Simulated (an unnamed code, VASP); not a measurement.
# Two plane-wave programs on BiTe

Contents of POSCAR:

```
BiTe
1.0
    3.8779296675      0.0000000000      0.0000000000
    0.0000000000      3.8779296675      0.0000000000
    0.0000000000      0.0000000000      3.8779296675
Bi Te
1 1
Direct
    0.0000000000      0.0000000000      0.0000000000
    0.5000000000      0.5000000000      0.5000000000
```

INCAR.step1

```
ALGO = Normal
EDIFF = 1E-4
ENCUT = 520
GGA = PE
ISMEAR = 0
LASPH = T
LCHARG = F
LREAL = F
LWAVE = T
NBANDS = 18
NELM = 100
PREC = Accurate
SIGMA = 0.05
```

Contents of INCAR.step2:

```
ALGO = Normal
EDIFF = 1E-7
ENCUT = 520
ISIF = 2
ISMEAR = 0
ISTART = 1
LASPH = T
LCHARG = T
LELF = T
LMIXTAU = T
LREAL = F
LVHAR = T
LWAVE = F
METAGGA = R2SCAN
NBANDS = 18
NELM = 100
PREC = Accurate
SIGMA = 0.05
```

File KPOINTS:

```
k-points
0
Gamma
  10 10 10
```

Input for the unnamed code:

```yaml
crystal:
  lattice:
    - [3.8779296675, 0.0, 0.0]
    - [0.0, 3.8779296675, 0.0]
    - [0.0, 0.0, 3.8779296675]
  atoms:
    - { symbol: Bi, position: [0.0, 0.0, 0.0] }
    - { symbol: Te, position: [0.5, 0.5, 0.5] }
basis:
  ecutwfc: 500
  ecutrho_ratio: 4
kpoints:
  mp_grid: { grid: [10, 10, 10] }
hamiltonian:
  xc: r2scan
scf:
  occupations: { method: gaussian, width: 0.05 }
output:
  forces: true
  stress: true
  eigenvalues: true
```

Alike in both runs: task single point; functional r2SCAN; k mesh 10 × 10 × 10; occupations gaussian, width 0.05 eV; no spin polarisation.

```csv
,VASP,unnamed code
version,VASP 6.6.1,unnamed code
potentials or method,"VASP PAW PBE potentials, release 64 (Bi_d, Te)","scalar-relativistic, plane waves, PAW"
plane-wave cutoff (eV),520,500
valence electrons in the cell,21,31
```

|  | VASP | unnamed code | unnamed code less VASP |
| --- | --- | --- | --- |
| gap on the k mesh at the Fermi level (eV) | none | none | - |
| pressure (GPa) | 1.3 | 1.3 | 0.00 |

VASP's potentials were made for PBE, not for r2SCAN. A gap of «none» marks a metal or a gap that the smearing closes. VASP's potentials hold 21 valence electrons a cell and the unnamed code's 31, so a difference there can come from the potentials and not from the codes.

Spin-orbit coupling is off throughout.

Cost of the runs:

- unnamed code: 3.8 s of wall time on 2 threads of an Arm Neoverse V2, started by `dft run input.yaml --threads 2 --pin off --max-ram 2662MiB --backend cpu --events-out ev --progress --plain --runs-dir out`.

Each run was timed once on a shared host, so it is rough. A time includes anything else that the run computed. The unnamed code was a development build. These times show the scale of the cost.
